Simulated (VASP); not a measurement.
# Mg2Si in VASP: relaxation of the atoms with PBE+D3(BJ)

Aim: the relaxation of the atoms of Mg2Si with PBE+D3(BJ).

Everything below comes from runs of VASP 6.6.1. Logs are shortened: lines on timing, memory, paths and dates and some standing lists are left out, and cuts for length are marked.

### 1 The cell of the first run

The cell holds a slab with vacuum, 24 atoms: a = 8.872 Å, b = 8.872 Å, c = 21.433 Å, α = 90.00°, β = 90.00°, γ = 120.00°.

### 2 Relaxation of the atoms, PBE+D3(BJ)

Input file INCAR:

```
ALGO = Normal ; DIPOL = 0.5 0.5 0.500
EDIFF = 1E-7 ; EDIFFG = -0.03
ENCUT = 520 ; GGA = PE
IBRION = 2 ; IDIPOL = 3
ISIF = 2 ; ISMEAR = 0
IVDW = 12 ; LASPH = T
LCHARG = F ; LDIPOL = T
LREAL = Auto ; LWAVE = F
NELM = 80 ; NSW = 90
PREC = Accurate ; SIGMA = 0.05
```

Input file KPOINTS:

```
k-points
0
Gamma
  2 2 1
```

Input file POSCAR:

```
Mg2Si
1.0
    8.8723031061      0.0000000000      0.0000000000
   -4.4361515531      7.6836398800      0.0000000000
    0.0000000000      0.0000000000     21.4331538633
Mg Si
16 8
Selective dynamics
Direct
    0.5000000000      0.5000000000      0.3732535142  F F F
    0.5000000000      0.0000000000      0.3732535142  F F F
    0.0000000000      0.5000000000      0.3732535142  F F F
    0.0000000000      0.0000000000      0.3732535142  F F F
    0.6666666667      0.3333333333      0.4577511714  F F F
    0.6666666667      0.8333333333      0.4577511714  F F F
    0.1666666667      0.3333333333      0.4577511714  F F F
    0.1666666667      0.8333333333      0.4577511714  F F F
    0.8333333333      0.6666666667      0.5422488286  T T T
    0.8333333333      0.1666666667      0.5422488286  T T T
    0.3333333333      0.6666666667      0.5422488286  T T T
    0.3333333333      0.1666666667      0.5422488286  T T T
    0.0000000000      0.5000000000      0.6267464858  T T T
    0.0000000000      0.0000000000      0.6267464858  T T T
    0.5000000000      0.5000000000      0.6267464858  T T T
    0.5000000000      0.0000000000      0.6267464858  T T T
    0.3333333333      0.1666666667      0.4155023428  F F F
    0.3333333333      0.6666666667      0.4155023428  F F F
    0.8333333333      0.1666666667      0.4155023428  F F F
    0.8333333333      0.6666666667      0.4155023428  F F F
    0.6666666667      0.3333333333      0.5844976572  T T T
    0.6666666667      0.8333333333      0.5844976572  T T T
    0.1666666667      0.3333333333      0.5844976572  T T T
    0.1666666667      0.8333333333      0.5844976572  T T T
```

Potentials or basis: VASP PAW PBE potentials, release 64 (Mg, Si).

Command:

```
> cat potpaw_PBE.64/Mg/POTCAR potpaw_PBE.64/Si/POTCAR > POTCAR
> mpirun -np 1 vasp_std > vasp.out
```

OUTCAR:

```text
EDIFF = 1E-7
   EDIFFG = -0.03
   ENCUT = 520
   GGA = PE
   IBRION = 2
   ISIF = 2
   ISMEAR = 0
   IVDW = 12
   LASPH = T
   LREAL = Auto
   NELM = 80
   NSW = 90
   PREC = Accurate
 IVDW          = 12

 ion  position               nearest neighbor table
   1  0.500  0.500  0.373-  20 2.72  17 2.72  18 2.72   7 3.14   6 3.14   5 3.14
   2  0.500  0.000  0.373-  19 2.72  18 2.72  17 2.72   8 3.14   5 3.14   6 3.14
   3  0.000  0.500  0.373-  18 2.72  19 2.72  20 2.72   5 3.14   8 3.14   7 3.14
   4  0.000  0.000  0.373-  17 2.72  20 2.72  19 2.72   6 3.14   7 3.14   8 3.14
   5  0.667  0.333  0.458-  19 2.72  21 2.72  17 2.72  20 2.72  10 3.14   3 3.14   2 3.14  12 3.14
                             1 3.14   9 3.14
   6  0.667  0.833  0.458-  20 2.72  22 2.72  18 2.72  19 2.72   9 3.14   4 3.14   1 3.14  11 3.14
                             2 3.14  10 3.14
   7  0.167  0.333  0.458-  17 2.72  23 2.72  19 2.72  18 2.72  12 3.14   1 3.14   4 3.14  10 3.14
                             3 3.14  11 3.14
   8  0.167  0.833  0.458-  18 2.72  24 2.72  20 2.72  17 2.72  11 3.14   2 3.14   3 3.14   9 3.14
                             4 3.14  12 3.14
   9  0.833  0.667  0.542-  22 2.72  20 2.72  24 2.72  21 2.72   6 3.14  15 3.14  14 3.14   8 3.14
                            13 3.14   5 3.14
  10  0.833  0.167  0.542-  21 2.72  19 2.72  23 2.72  22 2.72   5 3.14  16 3.14  13 3.14   7 3.14
                            14 3.14   6 3.14
  11  0.333  0.667  0.542-  24 2.72  18 2.72  22 2.72  23 2.72   8 3.14  13 3.14  16 3.14   6 3.14
[... 22 lines left out ...]
 A1 = (   8.8723031061,   0.0000000000,   0.0000000000)
 A2 = (  -4.4361515531,   7.6836398800,   0.0000000000)
 A3 = (   0.0000000000,   0.0000000000,  21.4331538633)

Analysis of symmetry for initial positions (statically):
=====================================================================
 Subroutine PRICEL returns following result:

  LATTYP: Found a hexagonal cell.
 ALAT       =     4.4361515531
 C/A-ratio  =     4.8314746706
[... 12 lines left out ...]
 Subroutine GETGRP returns: Found 12 space group operations
 (whereof 12 operations were pure point group operations)
 out of a pool of 24 trial point group operations.

The static configuration has the point symmetry D_3d.

Analysis of symmetry for dynamics (positions and initial velocities):
=====================================================================
 Subroutine PRICEL returns following result:

  LATTYP: Found a hexagonal cell.
 ALAT       =     4.4361515531
 C/A-ratio  =     4.8314746706
[... 12 lines left out ...]
 Subroutine GETGRP returns: Found 12 space group operations
 (whereof 12 operations were pure point group operations)
 out of a pool of 24 trial point group operations.

The dynamic configuration has the point symmetry D_3d.

[... 153 lines left out ...]
  ---------------------------------------------------
  ext. energy  EPLUGINS =         0.00000000
  ---------------------------------------------------
  free energy    TOTEN  =       -64.92721793 eV

  energy without entropy =      -64.92721793  energy(sigma->0) =      -64.92721793

------------------------ aborting loop because EDIFF is reached ----------------------------------------

 vacuum level on the upper side and lower side of the slab       (xc-potential included)        -0.069        -0.069

 Edisp (eV)   -5.15905

 E8    (eV) :    -2.3100

  FORCE on cell =-STRESS in cart. coord.  units (eV):
  Direction    XX          YY          ZZ          XY          YZ          ZX
  --------------------------------------------------------------------------------------
  -------------------------------------------------------------------------------------
  Total      -6.53413    -6.53413    -3.48924     0.00000     0.00000    -0.00000
  in kB      -7.16488    -7.16488    -3.82606     0.00000     0.00000    -0.00000
  external pressure =       -6.05 kB  Pullay stress =        0.00 kB
[... 39 lines left out ...]
  FREE ENERGIE OF THE ION-ELECTRON SYSTEM (eV)
  ---------------------------------------------------
  free  energy   TOTEN  =       -70.0862643248 eV

  energy  without entropy=      -70.0862643248  energy(sigma->0) =      -70.08626432

 dipolmoment           0.000000      0.000000     -0.000001 electrons x Angstroem

--------------------------------------- Ionic step        2  -------------------------------------------

 number of electron      64.0000000 magnetization

------------------------ aborting loop because EDIFF is reached ----------------------------------------
[... 429 lines left out ...]
--------------------------------------- Ionic step        9  -------------------------------------------

 number of electron      64.0000002 magnetization

 dipolmoment           0.000000      0.000000      0.115318 electrons x Angstroem

 Free energy of the ion-electron system (eV)
  ---------------------------------------------------
  ext. energy  EPLUGINS =         0.00000000
  ---------------------------------------------------
  free energy    TOTEN  =       -65.12806876 eV

  energy without entropy =      -65.12806876  energy(sigma->0) =      -65.12806876

 E-fermi :  -0.4951     XC(G=0):  -3.7660

 val. band max:       -0.7364021768   @ k =   0.0000   0.0000   0.0000
 cond. band min:      -0.0456756509   @ k =   0.0000   0.0000   0.0000
 fundamental gap:      0.6907265259
 Fermi energy:        -0.4951120268

 k-point     1 :       0.0000    0.0000    0.0000
  band No.  band energies     occupation
      1      -9.5057      2.00000
      2      -8.7095      2.00000
      3      -8.1053      2.00000
      4      -8.1053      2.00000
      5      -8.1053      2.00000
      6      -7.7812      2.00000
[... 36 lines left out ...]
     43       1.1983      0.00000
     44       1.2248      0.00000

 k-point     2 :       0.5000    0.0000    0.0000
  band No.  band energies     occupation
      1      -9.0086      2.00000
      2      -9.0086      2.00000
      3      -8.2812      2.00000
      4      -8.2812      2.00000
      5      -8.1970      2.00000
      6      -8.1970      2.00000
[... 36 lines left out ...]
     43       1.6359      0.00000
     44       1.6359      0.00000
 [bands above 44 left out]

------------------------ aborting loop because EDIFF is reached ----------------------------------------

 vacuum level on the upper side and lower side of the slab       (xc-potential included)         0.136        -0.165

 Edisp (eV)   -5.19978

 E8    (eV) :    -2.3297

  FORCE on cell =-STRESS in cart. coord.  units (eV):
  Direction    XX          YY          ZZ          XY          YZ          ZX
  --------------------------------------------------------------------------------------
  -------------------------------------------------------------------------------------
  Total      -4.35983    -4.35983    -1.84653     0.00000    -0.00000    -0.00000
  in kB      -4.78070    -4.78070    -2.02478     0.00000    -0.00000    -0.00000
  external pressure =       -3.86 kB  Pullay stress =        0.00 kB
[... 39 lines left out ...]
  FREE ENERGIE OF THE ION-ELECTRON SYSTEM (eV)
  ---------------------------------------------------
  free  energy   TOTEN  =       -70.3278515185 eV

  energy  without entropy=      -70.3278515185  energy(sigma->0) =      -70.32785152

 reached required accuracy - stopping structural energy minimisation

 vacuum level on the upper side and lower side of the slab         2.490         2.182
```

It took 51 min on 1 thread of Intel Xeon 6975P-C (Granite Rapids), shared host; peak memory 1.4 GiB.

What came out:

```
Free energy                : -70.3279 eV
Energy gained by relaxing  : 10.1 meV/atom
Ionic steps                : 9
Band gap on the k mesh     : 0.69 eV
Dispersion energy per atom : -0.217 eV
```

The path:
| step | energy change (eV) | largest force on free atoms (eV/Å) | pressure (GPa) |
| --- | --- | --- | --- |
| 1 | 0.0000 | 0.5374 | -0.61 |
| 2 | -0.0971 | 0.4216 | -0.59 |
| 3 | -0.2202 | 0.1114 | -0.54 |
| 4 | -0.2210 | 0.0866 | -0.54 |
| 5 | -0.2252 | 0.0749 | -0.52 |
| 6 | -0.2344 | 0.0602 | -0.47 |
| 7 | -0.2361 | 0.1141 | -0.37 |
| 8 | -0.2381 | 0.0921 | -0.41 |
| 9 | -0.2416 | 0.0057 | -0.39 |

Final structure:
```cif
data_structure
_symmetry_space_group_name_H-M 'P 1'
_symmetry_Int_Tables_number 1
_cell_length_a 8.8723
_cell_length_b 8.8723
_cell_length_c 21.4332
_cell_angle_alpha 90.000
_cell_angle_beta 90.000
_cell_angle_gamma 120.000
_cell_volume 1461.13
loop_
_atom_site_label
_atom_site_type_symbol
_atom_site_fract_x
_atom_site_fract_y
_atom_site_fract_z
_atom_site_occupancy
Mg1 Mg 0.50000 0.50000 0.37325 1
Mg2 Mg 0.50000 0.00000 0.37325 1
Mg3 Mg 0.00000 0.50000 0.37325 1
Mg4 Mg 0.00000 0.00000 0.37325 1
Mg5 Mg 0.66667 0.33333 0.45775 1
Mg6 Mg 0.66667 0.83333 0.45775 1
Mg7 Mg 0.16667 0.33333 0.45775 1
Mg8 Mg 0.16667 0.83333 0.45775 1
Mg9 Mg 0.83333 0.66667 0.54145 1
Mg10 Mg 0.83333 0.16667 0.54145 1
Mg11 Mg 0.33333 0.66667 0.54145 1
Mg12 Mg 0.33333 0.16667 0.54145 1
Mg13 Mg 0.00000 0.50000 0.61876 1
Mg14 Mg 0.00000 0.00000 0.61876 1
Mg15 Mg 0.50000 0.50000 0.61876 1
Mg16 Mg 0.50000 0.00000 0.61876 1
Si1 Si 0.33333 0.16667 0.41550 1
Si2 Si 0.33333 0.66667 0.41550 1
Si3 Si 0.83333 0.16667 0.41550 1
Si4 Si 0.83333 0.66667 0.41550 1
Si5 Si 0.66667 0.33333 0.58733 1
Si6 Si 0.66667 0.83333 0.58733 1
Si7 Si 0.16667 0.33333 0.58733 1
Si8 Si 0.16667 0.83333 0.58733 1
```

Caveat: semilocal functionals underestimate gaps, and a narrow one can read as zero.
